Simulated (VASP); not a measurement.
# Zn2O (I4_1/amd) in VASP: a series of runs, part 2 of 2

VASP 6.6.1. Earlier steps stand in the parts before.

## Step 4: Single point, PBE

This run uses another cell than the first one, of 12.13 Å³/atom.

Contents of INCAR:

```
PREC     = Accurate       # precision mode
ENCUT    = 520            # plane-wave cutoff, eV
EDIFF    = 1E-6           # SCF threshold, eV
ISMEAR   = 0              # smearing method
SIGMA    = 0.1            # smearing width, eV
LREAL    = F              # projectors in reciprocal space
LASPH    = T              # aspherical terms in the spheres
NELM     = 60             # most SCF steps
ALGO     = Normal         # electronic algorithm
ISIF     = 2              # what is computed and relaxed
LWAVE    = F              # write WAVECAR
LCHARG   = T              # write CHGCAR
GGA      = PE             # functional
LELF     = T              # ELF
LVHAR    = T            
NBANDS   = 39             # bands
```

Contents of KPOINTS:

```
regular mesh
0
Gamma
  8 8 8
```

Contents of POSCAR:

```
Zn2O
1.0
   -1.3782282491      1.3782282491      9.5825723413
    1.3782282491     -1.3782282491      9.5825723413
    1.3782282491      1.3782282491     -9.5825723413
Zn O
4 2
Direct
    0.4314644671      0.4314644671      0.0000000000
    0.1814644671      0.6814644671      0.5000000000
    0.3185355329      0.8185355329      0.5000000000
    0.5685355329      0.5685355329      0.0000000000
    0.0000000000      0.0000000000      0.0000000000
    0.7500000000      0.2500000000      0.5000000000
```

Run with:

```bash
$ cat potpaw_PBE.64/Zn/POTCAR potpaw_PBE.64/O/POTCAR > POTCAR
$ mpirun -np 1 vasp_std > vasp.out
```

It took 24 min on 1 thread of Intel Xeon 6975P-C (Granite Rapids), shared host; peak memory 0.94 GiB.

It converged, with:

```
Free energy            : -17.0332 eV
Pressure               : 0.6 GPa
Largest force          : 0.023 eV/Å
Band gap on the k mesh : zero (bands 30 and 31 overlap by 2.86 eV)
```

Forces in eV/Å, atoms in the order of the input:
```
Zn   0.000  0.000 -0.023
Zn   0.000  0.000 -0.023
Zn   0.000  0.000  0.023
Zn   0.000  0.000  0.023
O    0.000  0.000  0.000
O    0.000  0.000  0.000
```

Stress tensor (GPa, compression positive):
```
0.46 0.00 0.00
0.00 0.46 0.00
0.00 0.00 0.97
```

Levels at points of the mesh, in eV from the Fermi level:
```tsv
k point	band 28	band 29	band 30	band 31	band 32	band 33
(0.00, 0.00, 0.00)	-2.27	-2.27	-2.20	-1.89	1.88	3.66
(0.50, 0.00, 0.00)	-1.76	-1.76	-1.42	-0.80	0.80	3.58
(0.50, 0.50, 0.00)	-2.48	0.97	0.97	1.86	1.86	2.67
(0.50, 0.50, 0.50)	-2.32	-2.23	-2.23	0.19	0.19	5.59
```

## Step 5: Relaxation of cell and atoms, PBE

Contents of INCAR:

```
SYSTEM = Zn2O
ALGO     = Normal         ! electronic algorithm
EDIFF    = 1E-7           ! SCF threshold, eV
EDIFFG   = -0.04          ! ionic threshold
ENCUT    = 600            ! plane-wave cutoff, eV
GGA      = PE             ! functional
IBRION   = 2              ! ionic algorithm
ISIF     = 3              ! what is computed and relaxed
ISMEAR   = 0              ! smearing method
LASPH    = .True.         ! aspherical terms in the spheres
LCHARG   = .False.        ! write CHGCAR
LREAL    = .False.        ! projectors in reciprocal space
LWAVE    = .False.        ! write WAVECAR
NELM     = 60             ! most SCF steps
NSW      = 90             ! ionic steps
PREC     = Accurate       ! precision mode
SIGMA    = 0.1            ! smearing width, eV
```

Contents of KPOINTS:

```
k-points
0
Gamma
  6 6 6
  0 0 0
```

Contents of POSCAR:

```
Zn2O
1.0
   -1.9502841423      1.9502841423      4.9022465865
    1.9502841423     -1.9502841423      4.9022465865
    1.9502841423      1.9502841423     -4.9022465865
Zn O
4 2
Direct
    0.2066000000      0.2066000000      0.0000000000
    0.9566000000      0.4566000000      0.5000000000
    0.5434000000      0.0434000000      0.5000000000
    0.7934000000      0.7934000000      0.0000000000
    0.0000000000      0.0000000000      0.0000000000
    0.7500000000      0.2500000000      0.5000000000
```

Potentials or basis: VASP PAW PBE potentials, release 64 (Zn, O).

Run with:

```bash
$ cat potpaw_PBE.64/Zn/POTCAR potpaw_PBE.64/O/POTCAR > POTCAR
$ mpirun -np 1 vasp_std > vasp.out
```

OUTCAR:

```text
SYSTEM = Zn2O
   EDIFF = 1E-7
   EDIFFG = -0.04
   ENCUT = 600
   GGA = PE
   IBRION = 2
   ISIF = 3
   ISMEAR = 0
   LASPH = .True.
   LREAL = .False.
   NELM = 60
   NSW = 90
   PREC = Accurate

 ion  position               nearest neighbor table
   1  0.207  0.207  0.000-   6 2.00   6 2.00   5 2.03   3 2.52   3 2.52   4 2.89   4 2.89   4 2.89
                             4 2.89
   2  0.957  0.457  0.500-   5 2.00   5 2.00   6 2.03   4 2.52   4 2.52   3 2.89   3 2.89   3 2.89
                             3 2.89
   3  0.543  0.043  0.500-   5 2.00   5 2.00   6 2.03   1 2.52   1 2.52   2 2.89   2 2.89   2 2.89
                             2 2.89
   4  0.793  0.793  0.000-   6 2.00   6 2.00   5 2.03   2 2.52   2 2.52   1 2.89   1 2.89   1 2.89
                             1 2.89
   5  0.000  0.000  0.000-   2 2.00   3 2.00   3 2.00   2 2.00   1 2.03   4 2.03
   6  0.750  0.250  0.500-   1 2.00   4 2.00   4 2.00   1 2.00   2 2.03   3 2.03

  LATTYP: Found a body centered tetragonal cell.
 ALAT       =     3.9005682846
[... 400 lines left out ...]
  ext. energy  EPLUGINS =         0.00000000
  ---------------------------------------------------
  free energy    TOTEN  =       -17.92869063 eV

  energy without entropy =      -17.92729918  energy(sigma->0) =      -17.92799490

 E-fermi :   3.6294     XC(G=0): -11.4896

 val. band max:        3.1617372779   @ k =   0.1667   0.0000   0.0000
 cond. band min:       3.7429997595   @ k =   0.3333   0.1667   0.0000
 fundamental gap:      0.5812624817
 Fermi energy:         3.6294139469

 k-point     1 :       0.0000    0.0000    0.0000
  band No.  band energies     occupation
      1     -15.8348      2.00000
      2     -14.8159      2.00000
      3      -5.0523      2.00000
      4      -4.8718      2.00000
      5      -4.6206      2.00000
      6      -4.5028      2.00000
[... 925 lines left out ...]
     35       9.6656      0.00000
     36       9.7169      0.00000

 [... further k-points ...]
[... 5 lines left out ...]
  --------------------------------------------------------------------------------------
  -------------------------------------------------------------------------------------
  Total       -0.0159873     -0.0159873     -0.0126453      0.0000000      0.0000000      0.0000000
  in kB       -0.3385407     -0.3385407     -0.2677718      0.0000000      0.0000000      0.0000000
  external PRESSURE =      -0.3149511 kB  Pullay stress =       0.0000000 kB
[... 21 lines left out ...]
  FREE ENERGIE OF THE ION-ELECTRON SYSTEM (eV)
  ---------------------------------------------------
  free  energy   TOTEN  =       -17.9286906309 eV

  energy  without entropy=      -17.9272991764  energy(sigma->0) =      -17.92799490

 reached required accuracy - stopping structural energy minimisation
```

OSZICAR:

```text
N       E                     dE             d eps       ncg     rms          rms(c)
DAV:   1     0.526002760937E+03    0.52600E+03   -0.32077E+04  2160   0.281E+03
DAV:   2     0.503074756968E+02   -0.47570E+03   -0.45955E+03  2160   0.537E+02
DAV:   3    -0.151169695443E+02   -0.65424E+02   -0.63909E+02  2352   0.182E+02
DAV:   4    -0.181181367929E+02   -0.30012E+01   -0.29791E+01  2420   0.381E+01
[... 663 lines left out ...]
       N       E                     dE             d eps       ncg     rms          rms(c)
DAV:   1    -0.179292709024E+02   -0.87011E-03   -0.53357E-02  2272   0.151E+00    0.199E-01
DAV:   2    -0.179287158618E+02    0.55504E-03   -0.16345E-03  2524   0.499E-01    0.113E-01
DAV:   3    -0.179284582448E+02    0.25762E-03   -0.19474E-04  2812   0.173E-01    0.409E-02
DAV:   4    -0.179284262134E+02    0.32031E-04   -0.10590E-04  2380   0.105E-01    0.824E-03
D
```

It took 58 min on 1 thread of Intel Xeon 6975P-C (Granite Rapids), shared host; peak memory 0.43 GiB.

What came out:

* Free energy: -17.9287 eV
* Relaxed volume: 12.61 Å³/atom
* Relaxed cell: a = 4.712 Å, b = 4.712 Å, c = 4.712 Å, α = 118.41°, β = 118.41°, γ = 92.78°
* Space group after relaxing (to 0.1 Å): I4_1/amd (No. 141)
* Energy gained by relaxing: 541.2 meV/atom
* Ionic steps: 58
* Pressure after relaxing: 0.0 GPa
* Largest force after relaxing: 0.006 eV/Å
* Band gap on the k mesh: zero (bands 30 and 31 overlap by 0.83 eV)

Forces on the atoms (eV/Å):
```
Zn   0.000  0.000  0.006
Zn   0.000  0.000  0.006
Zn   0.000  0.000 -0.006
Zn   0.000  0.000 -0.006
O    0.000  0.000  0.000
O    0.000  0.000  0.000
```

Step by step:
```csv
step,energy change (eV),largest force (eV/Å),pressure (GPa),volume (Å³)
1,0.0000,1.7478,27.21,74.58
3,-1.4372,0.5161,-0.91,92.38
5,-1.4907,0.4484,-0.85,91.89
7,-1.5752,0.2337,6.53,84.25
9,-1.6569,0.2382,2.57,87.27
11,-1.8520,0.1921,-2.87,90.16
13,-1.8937,0.1708,-6.11,92.05
15,-2.0208,0.1691,-6.92,90.70
17,-1.8671,0.9553,-6.35,84.51
19,-2.3326,0.0680,-5.83,84.85
21,-2.4281,0.1806,-0.79,79.55
23,-2.4335,0.1600,-0.91,79.62
25,-2.4714,0.0321,-0.28,78.78
27,-2.5039,0.1130,0.90,77.61
29,-2.5593,0.1583,0.59,77.42
31,-2.4846,1.0985,5.53,76.10
33,-2.6461,0.4696,1.72,76.72
35,-2.6908,0.4010,0.46,77.31
37,-2.7718,0.5420,-1.45,79.10
39,-2.9602,0.4375,1.09,75.51
41,-3.0507,0.2136,7.46,70.11
43,-3.0731,0.7848,4.23,71.16
45,-3.1132,0.3262,5.02,70.79
47,-3.1955,0.2141,0.50,73.72
49,-3.2050,0.1626,-1.57,75.31
51,-3.2269,0.1449,0.07,75.10
53,-3.2306,0.1544,0.15,75.13
55,-3.2472,0.0287,0.34,75.53
57,-3.2469,0.0389,-0.45,75.89
58,-3.2474,0.0055,-0.03,75.66
```

Final structure:
```xyz
6
Lattice="-2.4124 2.4124 3.2501 2.4124 -2.4124 3.2501 2.4124 2.4124 -3.2501" Properties=species:S:1:pos:R:3 pbc="T T T"
Zn    0.0000    0.0000    1.9466
Zn    2.4124    0.0000    0.3216
Zn    2.4124    0.0000    2.9286
Zn    0.0000    0.0000    4.5536
O     0.0000    0.0000    0.0000
O     0.0000    2.4124    1.6251
```

Caveat: a cell axis changed by over 15 % at a fixed basis, so the end point is rough.

## Step 6: Single point, PBE

This run uses another cell than the first one, of 13.10 Å³/atom.

Contents of INCAR:

```
SYSTEM = Zn2O
PREC = Accurate
ENCUT = 520
EDIFF = 1E-6
ISMEAR = 0
SIGMA = 0.1
LREAL = .FALSE.
LASPH = .TRUE.
NELM = 100
ALGO = Normal
ISIF = 2
LWAVE = .FALSE.
LCHARG = .FALSE.
GGA = PE
NBANDS = 39
```

Contents of KPOINTS:

```
regular mesh
0
G
  10 10 10
  0 0 0
```

Contents of POSCAR:

```
Zn2O
1.0
   -2.4914006033      2.4914006033      3.1667209444
    2.4914006033     -2.4914006033      3.1667209444
    2.4914006033      2.4914006033     -3.1667209444
Zn O
4 2
Direct
    0.3009247711      0.3009247711      0.0000000000
    0.0509247711      0.5509247711      0.5000000000
    0.4490752289      0.9490752289      0.5000000000
    0.6990752289      0.6990752289      0.0000000000
    0.0000000000      0.0000000000      0.0000000000
    0.7500000000      0.2500000000      0.5000000000
```

Potentials or basis: VASP PAW PBE potentials, release 64 (Zn, O).

Run with:

```bash
$ cat potpaw_PBE.64/Zn/POTCAR potpaw_PBE.64/O/POTCAR > POTCAR
$ mpirun -np 1 vasp_std > vasp.out
```

It took 1.9 min on 1 thread of Intel Xeon 6975P-C (Granite Rapids), shared host; peak memory 0.36 GiB.

The run converged. Its results:

```
Free energy            : -18.0227 eV
Pressure               : 0.7 GPa
Largest force          : 0.094 eV/Å
Band gap on the k mesh : zero (bands 30 and 31 overlap by 1.00 eV)
```

Forces in eV/Å, atoms in the order of the input:
```
Zn   0.000  0.000  0.094
Zn   0.000  0.000  0.094
Zn   0.000  0.000 -0.094
Zn   0.000  0.000 -0.094
O    0.000  0.000  0.000
O    0.000  0.000  0.000
```

Stress tensor (GPa, compression positive):
```
0.16 0.00 0.00
0.00 0.16 0.00
0.00 0.00 1.71
```

Levels at points of the mesh, in eV from the Fermi level:
```csv
k point,band 27,band 28,band 29,band 30,band 31,band 32,band 33,band 34
"(0.00, 0.00, 0.00)",-4.20,-3.24,-3.24,1.01,1.01,1.35,2.87,4.16
"(0.50, 0.00, 0.00)",-3.39,-3.28,-2.99,-2.17,0.61,1.33,2.61,4.99
"(0.50, 0.50, 0.00)",-2.58,-2.58,-1.84,-1.84,2.35,2.35,2.84,2.84
"(0.50, 0.50, 0.50)",-2.65,-2.65,-2.03,-2.03,1.24,1.24,3.23,3.23
```

## Step 7: Overview

| task | cell | k mesh | cutoff (eV) | gap on the mesh (eV) | pressure (GPa) | largest force (eV/Å) |
| --- | --- | --- | --- | --- | --- | --- |
| single point | a = 5.625 Å, angles 139.4, 139.4, 58.7°, 6 atoms, atomic positions A | 6 × 6 × 6 | 520 | none | 27.3 | 1.75 |
| single point | a = 4.733 Å, angles 116.6, 116.6, 96.0°, 6 atoms, atomic positions B | 6 × 6 × 6 | 520 | none | 0.8 | 0.08 |
| single point | a = 9.779 Å, angles 163.8, 163.8, 23.0°, 6 atoms, atomic positions C | 8 × 8 × 8 | 520 | none | 0.6 | 0.02 |
| relaxation of cell and atoms | relaxed from a = 5.625 Å, angles 139.4, 139.4, 58.7°, 6 atoms, atomic positions A | 6 × 6 × 6 | 600 | none | 0.0 | 0.01 |
| single point | a = 4.737 Å, angles 116.5, 116.5, 96.1°, 6 atoms, atomic positions D | 10 × 10 × 10 | 520 | none | 0.7 | 0.09 |

Alike in all rows: level PBE; potentials or basis VASP PAW PBE potentials, release 64 (Zn, O); no spin polarisation; smearing gaussian 0.1 eV.

Caveats: the cell stands under pressure (at least some runs); forces of over 1 eV/Å act on the atoms, so gaps and moduli don't describe the material at rest (at least some runs); a cell axis changed by over 15 % at a fixed basis, so the end point is rough (at least some runs).

Total energies depend on the potentials used, so only differences within one code and one set of settings carry meaning.

The gap in the log of VASP goes by the Fermi energy; the results here count the filled bands.